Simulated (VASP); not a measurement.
Input of a VASP 6.6.1 run:

POSCAR

```
LiH
1.0
    0.0000000000      2.0502388037      2.0502388037
    2.0502388037      0.0000000000      2.0502388037
    2.0502388037      2.0502388037      0.0000000000
Li H
1 1
Direct
    0.0000000000      0.0000000000      0.0000000000
    0.5000000000      0.5000000000      0.5000000000
```

File INCAR.step1:

```
SYSTEM = LiH
GGA = PE
ISMEAR = 0
SIGMA = 0.03
LWAVE = .FALSE.
LCHARG = .FALSE.
NSW = 80
PREC = Accurate
LASPH = .TRUE.
LREAL = .FALSE.
ALGO = Normal
EDIFF = 1E-6
NELM = 120
GGA_COMPAT = .FALSE.
IBRION = 2
ISIF = 3
EDIFFG = -0.005
NELMIN = 4
ENCUT = 750
EFERMI = MIDGAP
POTIM = 0.5
```

File INCAR.step3:

```
SYSTEM = LiH
GGA = PE
ISMEAR = 0
SIGMA = 0.03
LWAVE = .FALSE.
LCHARG = .FALSE.
PREC = Accurate
LASPH = .TRUE.
LREAL = .FALSE.
ALGO = Normal
EDIFF = 1E-6
NELM = 120
GGA_COMPAT = .FALSE.
ISIF = 2
ENCUT = 750
EFERMI = MIDGAP
```

File KPOINTS:

```
Automatic mesh
0
Gamma
  7 7 7
  0 0 0
```

Potentials or basis: VASP PAW PBE potentials, release 64 (Li_sv, H).

Command:

```bash
$ cat potpaw_PBE.64/Li_sv/POTCAR potpaw_PBE.64/H/POTCAR > POTCAR
$ cp INCAR.step1 INCAR
$ cp POSCAR.step1 POSCAR
$ mpirun -np 1 vasp_std > vasp.out
$ cp CONTCAR POSCAR
$ mpirun -np 1 vasp_std > vasp.out
$ cp CONTCAR POSCAR
$ cp INCAR.step3 INCAR
$ mpirun -np 1 vasp_std > vasp.out
```

(1) Predict the space group after relaxing (to 0.1 Å).

(2) Estimate the relaxed volume.

Results:

(1) Fm-3m (No. 225).

(2) 8.01 Å³/atom.

Caveat: an odd mesh through Γ misses points on the zone boundary, where band edges can lie.

Run time: the PBE cell relaxation behind this (2 atoms in its input) took 14 s (wall time) on one MPI rank of Intel Xeon 6975P-C (Granite Rapids). The host was shared with other jobs, which can slow a run.
